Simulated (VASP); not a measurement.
# Si13Ge3 (Cm) in VASP: further runs, part 2 of 2

VASP 6.6.1. The steps go on from the part before.

## Step 3: Single point, PBEsol

Contents of INCAR:

```
SYSTEM = Si13Ge3
PREC     = Accurate       ! precision mode
ENCUT    = 520            ! plane-wave cutoff, eV
EDIFF    = 1E-7           ! SCF threshold, eV
ISMEAR   = 0              ! smearing method
SIGMA    = 0.02           ! smearing width, eV
LREAL    = Auto         
LASPH    = .True.         ! aspherical terms in the spheres
NELM     = 100            ! most SCF steps
ALGO     = Normal         ! electronic algorithm
ISIF     = 2              ! what is computed and relaxed
LWAVE    = .False.        ! write WAVECAR
LCHARG   = .True.         ! write CHGCAR
GGA      = PS             ! functional
LELF     = .True.         ! ELF
LVHAR    = .True.       
NBANDS   = 61             ! bands
```

Contents of KPOINTS:

```
Automatic mesh
0
Gamma
  6 6 6
  0 0 0
```

Contents of POSCAR:

```
Si13Ge3
1.0
    0.0004347640      5.4732263997      5.4727239307
    5.4724914116      0.0011697521      5.4719889426
    5.4736611638      5.4736611638      0.0000000000
Ge Si
3 13
Direct
    0.3765194879      0.3705402310      0.3764701405
    0.3751399721      0.3749463967      0.8749568156
    0.2483991893      0.7544915350      0.2485546378
    0.3764017018      0.8763160937      0.3764091830
    0.3764017018      0.8763160937      0.8708730215
    0.8749153379      0.3749220028      0.3751999019
    0.8749153379      0.3749220028      0.8749627575
    0.8708662450      0.8763458198      0.3763939676
    0.8749383636      0.8751735604      0.8749440380
    0.2472429753      0.2473152986      0.2526559421
    0.2472429753      0.2473152986      0.7527857840
    0.2484713815      0.7541231739      0.7487027223
    0.7542047042      0.2484811834      0.2486570562
    0.7540972861      0.2485064252      0.7486981444
    0.7501216701      0.7501424422      0.2498763469
    0.7501216701      0.7501424422      0.7498595407
```

Potentials or basis: VASP PAW PBE potentials, release 64 (Ge_d, Si).

On the command line:

```
$ cat potpaw_PBE.64/Ge_d/POTCAR potpaw_PBE.64/Si/POTCAR > POTCAR
$ mpirun -np 1 vasp_std > vasp.out
```

OUTCAR:

```text
SYSTEM = Si13Ge3
   PREC = Accurate
   ENCUT = 520
   EDIFF = 1E-7
   ISMEAR = 0
   LREAL = Auto
   LASPH = .True.
   NELM = 100
   ISIF = 2
   GGA = PS

 ion  position               nearest neighbor table
   1  0.377  0.371  0.376-  10 2.38  11 2.38  13 2.39   3 2.43
   2  0.375  0.375  0.875-  11 2.39  10 2.39  14 2.39  12 2.40
   3  0.248  0.754  0.249-   8 2.39   5 2.39   4 2.39   1 2.43
   4  0.376  0.876  0.376-  10 2.34  12 2.35  15 2.36   3 2.39
   5  0.376  0.876  0.871-  11 2.34  12 2.35  16 2.36   3 2.39
   6  0.875  0.375  0.375-  10 2.35  14 2.36  13 2.36  15 2.37
[... 8 lines left out ...]
  15  0.750  0.750  0.250-   8 2.36   4 2.36   9 2.37   6 2.37
  16  0.750  0.750  0.750-   8 2.36   5 2.36   9 2.37   7 2.37

  LATTYP: Found a base centered monoclinic cell.
 ALAT       =    13.4030359753
 B/A-ratio  =     0.5775501810
 C/A-ratio  =     0.5773808840
 COS(beta)  =    -0.5772257761

  Lattice vectors:

 A1 = (  -0.0011697522,  -5.4724914117,   5.4719889426)
 A2 = (   5.4724914116,   0.0011697521,   5.4719889426)
 A3 = (  -5.4720566476,   5.4720566476,   0.0007349881)

Analysis of symmetry for initial positions (statically):
=====================================================================
 Subroutine PRICEL returns:
 Original cell was already a primitive cell.

 Routine SETGRP: Setting up the symmetry group for a
 base centered monoclinic supercell.

 Subroutine GETGRP returns: Found  2 space group operations
 (whereof  1 operations were pure point group operations)
 out of a pool of  4 trial point group operations.

The static configuration has the point symmetry C_1 .
 The point group associated with its full space group is C_1h.

Analysis of symmetry for dynamics (positions and initial velocities):
=====================================================================
 Subroutine PRICEL returns:
 Original cell was already a primitive cell.

 Routine SETGRP: Setting up the symmetry group for a
 base centered monoclinic supercell.

 Subroutine GETGRP returns: Found  2 space group operations
 (whereof  1 operations were pure point group operations)
 out of a pool of  4 trial point group operations.

The dynamic configuration has the point symmetry C_1 .
 The point group associated with its full space group is C_1h.

 Subroutine INISYM returns: Found  2 space group operations
 (whereof  1 operations are pure point group operations),
 and found     1 'primitive' translations

----------------------------------------------------------------------------------------

                                     Primitive cell

  volume of cell :     327.8181

  direct lattice vectors                    reciprocal lattice vectors
     0.000434764  5.473226400  5.472723931    -0.091367188  0.091367188  0.091356046
     5.472491412  0.001169752  5.471988943     0.091379460 -0.091379460  0.091380591
     5.473661164  5.473661164  0.000000000     0.091340402  0.091352675 -0.091368318

  length of vectors
     7.739955726  7.738916372  7.740925854     0.158246179  0.158274520  0.158229422

  position of ions in fractional coordinates (direct lattice)
     0.376519488  0.370540231  0.376470140
     0.375139972  0.374946397  0.874956816
     0.248399189  0.754491535  0.248554638
     0.376401702  0.876316094  0.376409183
     0.376401702  0.876316094  0.870873022
     0.874915338  0.374922003  0.375199902
[... 8 lines left out ...]
     0.750121670  0.750142442  0.249876347
[... 74 lines left out ...]
   k-points           NKPTS =     68   k-points in BZ     NKDIM =     68   number of bands    NBANDS=     61
   number of dos      NEDOS =    301   number of ions     NIONS =     16
   total plane-waves  NPLWV = 216000
   dimension x,y,z NGX =    60 NGY =   60 NGZ =   60
   dimension x,y,z NGXF=   120 NGYF=  120 NGZF=  120
   ions per type =               3  13
   NGX,Y,Z   is equivalent  to a cutoff of  12.89, 12.89, 12.89 a.u.
   NGXF,Y,Z  is equivalent  to a cutoff of  25.77, 25.78, 25.77 a.u.
 SYSTEM =  Si13Ge3
   PREC   = accura    normal or accurate (medium, high low for compatibility)
   ISTART =      0    job   : 0-new  1-cont  2-samecut
   ICHARG =      2    charge: 1-file 2-atom 10-const
   ISPIN  =      1    spin polarized calculation?
   LNONCOLLINEAR =      F non collinear calculations
   LSORBIT =      F    spin-orbit coupling
   LASPH  =      T    aspherical Exc in radial PAW
   ENCUT  =  520.0 eV  38.22 Ry    6.18 a.u.  14.39 14.39 14.39*2*pi/ulx,y,z
   NELM   =    100;   NELMIN=  2; NELMDL= -5     # of ELM steps
   EDIFF  = 0.1E-06   stopping-criterion for ELM
   LREAL  =      T    real-space projection
   EDIFFG = 0.1E-05   stopping-criterion for IOM
   NSW    =      0    number of steps for IOM
   IBRION =     -1    ionic relax: 0-MD 1-quasi-New 2-CG
   NFREE  =      0    steps in history (QN), initial steepest desc. (CG)
   ISIF   =      2    stress and relaxation
   ISYM   =      2    0-nonsym 1-usesym 2-fastsym
   POTIM  = 0.5000    time-step for ionic-motion
   TEBEG  =    0.0;   TEEND  =   0.0 temperature during run
   PSTRESS=    0.0 pullay stress
   NELECT =      94.0000    total number of electrons
   NUPDOWN=      -1.0000    fix difference up-down
   EMIN   =  10.00;   EMAX   =-10.00  energy-range for DOS
   EFERMI =   0.00;   METHOD = LEGACY
   ISMEAR =     0;   SIGMA  =   0.02  broadening in eV -4-tet -1-fermi 0-gaus
   EFERMI_NEDOS =   21; number of points for ismear=-14 and -15
   IALGO  =     38    algorithm
   IMIX   =      4    mixing-type and parameters
     AMIX     =   0.40;   BMIX     =  1.00
     AMIX_MAG =   1.60;   BMIX_MAG =  1.00
  volume/ion in A,a.u.               =      20.49       138.26
  Fermi-wavevector in a.u.,A,eV,Ry     =   1.079543  2.040040 15.856399  1.165412
  Thomas-Fermi vector in A             =   2.215510
   LORBIT       =      0    0 simple, 1 ext, 2 COOP (PROOUT), +10 PAW based schemes
   GGA     = PS    functional components
   LHFCALC =     F    Hartree Fock is set to
   AEXX    =    0.0000 exact exchange contribution
   IVDW    =     0    specifies the selected vdW correction
   LEPSILON=     F    determine dielectric tensor
   LRPA    =     F    only Hartree local field effects (RPA)
 non-spin polarized calculation
 Gauss-broadening in eV      SIGMA  =   0.02
  energy-cutoff  :      520.00
  volume of cell :      327.82
 maximum number of plane-waves:      8904
 NGX is ok and might be reduce to    60
   NGX = 29   NGY = 29   NGZ = 29

 number of electron      93.9999990 magnetization

 Free energy of the ion-electron system (eV)
  ---------------------------------------------------
  ext. energy  EPLUGINS =         0.00000000
  ---------------------------------------------------
  free energy    TOTEN  =       -89.41980220 eV

  energy without entropy =      -89.41980220  energy(sigma->0) =      -89.41980220

 E-fermi :   5.7164     XC(G=0):  -9.6807

 val. band max:        5.6188623945   @ k =   0.0000   0.0000   0.0000
 cond. band min:       5.9922582512   @ k =   0.0000   0.0000   0.0000
 fundamental gap:      0.3733958567
 Fermi energy:         5.7163591996

 k-point     1 :       0.0000    0.0000    0.0000
  band No.  band energies     occupation
      1     -18.6702      2.00000
      2     -18.5786      2.00000
      3     -18.5782      2.00000
      4     -18.5483      2.00000
      5     -18.5477      2.00000
      6     -18.5476      2.00000
[... 1477 lines left out ...]
     58       9.0014      0.00000
     59       9.3419      0.00000

 [... further k-points ...]

 [bands above 59 left out]

------------------------ aborting loop because EDIFF is reached ----------------------------------------

  FORCE on cell =-STRESS in cart. coord.  units (eV):
  Direction    XX          YY          ZZ          XY          YZ          ZX
  --------------------------------------------------------------------------------------
  -------------------------------------------------------------------------------------
  Total        0.1305685      0.1305685      0.1231770     -0.0093618     -0.0037380      0.0037380
  in kB        0.6381403      0.6381403      0.6020152     -0.0457551     -0.0182691      0.0182690
  external PRESSURE =       0.6260986 kB  Pullay stress =       0.0000000 kB

 VOLUME and BASIS-vectors are now :
 -----------------------------------------------------------------------------
  energy-cutoff  :      520.00
  volume of cell :      327.82
      direct lattice vectors                 reciprocal lattice vectors
     0.000434764  5.473226400  5.472723931    -0.091367188  0.091367188  0.091356046
     5.472491412  0.001169752  5.471988943     0.091379460 -0.091379460  0.091380591
     5.473661164  5.473661164  0.000000000     0.091340402  0.091352675 -0.091368318

 POSITION                                       TOTAL-FORCE (eV/Angst)
 -----------------------------------------------------------------------------------
      4.08861      4.12188      4.08818         0.000637     -0.000637      0.000991
      6.84127      6.84288      4.10474         0.000261     -0.000261      0.000294
      5.48956      2.72093      5.48799        -0.000695      0.000695     -0.000161
      6.85613      4.12149      6.85513        -0.007097     -0.004193     -0.006219
      9.56266      6.82802      6.85513         0.004193      0.007097     -0.006219
      4.10585      6.84277      6.83974         0.001002     -0.000267     -0.001377
[... 8 lines left out ...]
      5.47321      5.47420      8.20998        -0.000672     -0.000157     -0.001522
      8.20995      8.21094      8.20998         0.000157      0.000672     -0.001522
 -----------------------------------------------------------------------------------
    total drift:                               -0.002232      0.002231     -0.004257

  FREE ENERGIE OF THE ION-ELECTRON SYSTEM (eV)
  ---------------------------------------------------
  free  energy   TOTEN  =       -89.4198022038 eV

  energy  without entropy=      -89.4198022038  energy(sigma->0) =      -89.41980220
```

Wall time 46 min (1 thread of Intel Xeon Platinum 8259CL at 2.50GHz (Skylake/Cascade Lake), shared host); peak memory 1 GiB.

What came out:

- Free energy: -89.4198 eV
- Pressure: 0.1 GPa
- Largest force: 0.012 eV/Å
- Band gap on the k mesh: 0.37 eV, direct

Forces on the atoms (eV/Å):
```
Ge   0.001 -0.001  0.001
Ge   0.000  0.000  0.000
Ge  -0.001  0.001  0.000
Si  -0.007 -0.004 -0.006
Si   0.004  0.007 -0.006
Si   0.001  0.000 -0.001
Si   0.000 -0.001 -0.001
Si  -0.006  0.006  0.004
Si   0.001 -0.001  0.001
Si   0.001 -0.001  0.012
Si   0.001 -0.001  0.012
Si  -0.004  0.004 -0.005
Si   0.004 -0.004 -0.003
Si   0.005 -0.005 -0.004
Si  -0.001  0.000 -0.002
Si   0.000  0.001 -0.002
```

Levels at points of the mesh, in eV from the valence-band top:
| k point | band 44 | band 45 | band 46 | band 47 | band 48 | band 49 | band 50 | band 51 |
| --- | --- | --- | --- | --- | --- | --- | --- | --- |
| (0.00, 0.00, 0.00) | -1.13 | -0.02 | 0.00 | 0.00 | 0.37 | 0.43 | 0.55 | 0.66 |
| (0.50, 0.00, 0.00) | -0.92 | -0.92 | -0.69 | -0.68 | 1.24 | 1.25 | 1.27 | 1.29 |
| (0.00, 0.50, 0.00) | -0.84 | -0.84 | -0.77 | -0.75 | 1.20 | 1.30 | 1.40 | 1.42 |
| (0.50, 0.50, 0.00) | -1.49 | -1.41 | -1.33 | -1.28 | 0.89 | 1.07 | 2.16 | 2.22 |
| (0.00, 0.00, 0.50) | -0.84 | -0.84 | -0.76 | -0.74 | 1.21 | 1.30 | 1.40 | 1.42 |
| (0.50, 0.00, 0.50) | -1.45 | -1.40 | -1.34 | -1.31 | 0.95 | 1.03 | 2.20 | 2.23 |

Caveat: the PAW data sets were made with another functional, which shifts forces and pressure a little. A k mesh can miss the band edges.
